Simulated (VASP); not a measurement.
## Ru: single point with LDA

The system is Ru.

```
Ru
1.0
     2.70580    0.00000    0.00000
    -1.35290    2.34329    0.00000
     0.00000    0.00000    4.28190
Ru
2
Direct
  0.33333 0.66667 0.25000
  0.66667 0.33333 0.75000
```

- Program: VASP 6.6.1
- Task: single point
- Functional: LDA
- Potentials or basis: VASP PAW LDA potentials, release 64 (Ru_pv)
- Cutoff: 500 eV
- k mesh: 12 × 12 × 7
- Occupations: gaussian, width 0.05 eV
- Spin: no spin polarisation
- Dipole correction: no
- Further INCAR settings: ALGO = Normal; EDIFF = 1e-06; NBANDS = 21

```
Pressure               : -11.6 GPa
Band gap on the k mesh : zero (bands 14 and 15 overlap by 2.98 eV)
```

Stress tensor (GPa, compression positive):
```
-11.54   0.00   0.00
  0.00 -11.54   0.00
  0.00   0.00 -11.86
```

Levels at points of the mesh, in eV from the Fermi level:
| k point | band 10 | band 11 | band 12 | band 13 | band 14 | band 15 | band 16 | band 17 | band 18 | band 19 |
| --- | --- | --- | --- | --- | --- | --- | --- | --- | --- | --- |
| (0.00, 0.00, 0.00) | -2.65 | -2.47 | -1.97 | -1.97 | -1.43 | -1.43 | 1.16 | 1.16 | 1.26 | 9.91 |
| (0.50, 0.00, 0.00) | -3.06 | -2.11 | -1.83 | -1.57 | 1.40 | 1.82 | 1.90 | 4.04 | 6.07 | 9.93 |

Wall time 23 s on 1 thread of Intel Xeon 8481C, on a shared host, peak memory 0.15 GiB.

Caveat: the cell stands under tension.
